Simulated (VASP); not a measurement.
Rb: single point with LDA

Rb:

```xyz
1
Lattice="-2.6905 2.6905 2.6905 2.6905 -2.6905 2.6905 2.6905 2.6905 -2.6905" Properties=species:S:1:pos:R:3 pbc="T T T"
Rb    0.0000    0.0000    0.0000
```

* Program: VASP 6.6.1
* Task: single point
* Functional: LDA
* Potentials or basis: VASP PAW LDA potentials, release 64 (Rb_sv)
* Cutoff: 500 eV
* k mesh: 12 × 12 × 12
* Occupations: fermi-dirac, width 0.15 eV
* Spin: no spin polarisation

```yaml
Pressure: 0.0 GPa
Band_gap_on_the_k_mesh: zero (an odd number of electrons rules out a gap without spin polarisation)
```

Levels at points of the mesh, in eV from the Fermi level:
```
           k point  band 2  band 3  band 4  band 5  band 6  band 7
(0.00, 0.00, 0.00)  -12.78  -12.78  -12.78   -2.18    3.73    3.73
(0.50, 0.00, 0.00)  -12.95  -12.84  -12.78    0.17    0.99    2.56
(0.50, 0.50, 0.50)  -12.90  -12.90  -12.90    1.17    1.17    3.69
```

It took 26 s on 1 thread of Intel(R) Xeon(R) Processor (Emerald Rapids) (shared host), peak memory 0.19 GiB.
